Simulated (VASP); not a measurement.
Write the native input for VASP 6.6.1 that does the following.

| Quantity | Value |
| --- | --- |
| Task | single point |
| Functional | BLYP |
| Potentials or basis | VASP PAW PBE potentials, release 64 (Hg, Te) |
| Cutoff | 500 eV |
| k mesh | 4 × 4 × 4 |
| Occupations | fermi-dirac, width 0.05 eV |
| Spin | no spin polarisation |
| Dipole correction | no |
| Further INCAR settings | ALGO = Normal; EDIFF = 1e-06; NBANDS = 26 |

The structure of HgTe lies in POSCAR:

```
HgTe
1.0
    2.9925180000     -3.4669290000      0.0000000000
    2.9925180000      3.4669290000      0.0000000000
    0.0000000000      0.0000000000      5.7981570000
Hg Te
2 2
Direct
    0.3430500004      0.6569499996      0.7500000000
    0.6569499996      0.3430500004      0.2500000000
    0.7848089995      0.2151910005      0.7500000000
    0.2151910005      0.7848089995      0.2500000000
```

These files were run (other wordings do the same):

INCAR

```
PREC = Accurate ; ENCUT = 500
EDIFF = 1E-6 ; ISMEAR = -1
SIGMA = 0.05 ; LREAL = F
LASPH = T ; NELM = 120
ALGO = Normal ; ISIF = 2
LWAVE = F ; LCHARG = F
GGA = B5 ; ALDAX = 1.0
AGGAX = 1.0 ; AGGAC = 1.0
ALDAC = 0.0 ; NBANDS = 26
GGA_COMPAT = F
```

KPOINTS

```
regular mesh
0
Gamma
  4 4 4
```

Potentials or basis: VASP PAW PBE potentials, release 64 (Hg, Te).

Run with:

```sh
$ cat potpaw_PBE.64/Hg/POTCAR potpaw_PBE.64/Te/POTCAR > POTCAR
$ mpirun -np 1 vasp_std > vasp.out
```

It gave:

The pressure is 4.3 GPa. The largest force is 0.086 eV/Å and the band gap on the k mesh is zero (bands 18 and 19 overlap by 2.02 eV).

Caveat: the cell stands under pressure; the PAW data sets were made with another functional, which shifts forces and pressure a little; spin-orbit coupling is left out, which moves the levels of the heavy elements.

Wall time 75 s on 1 thread of Intel Xeon 8481C, on a shared host, peak memory 0.25 GiB.
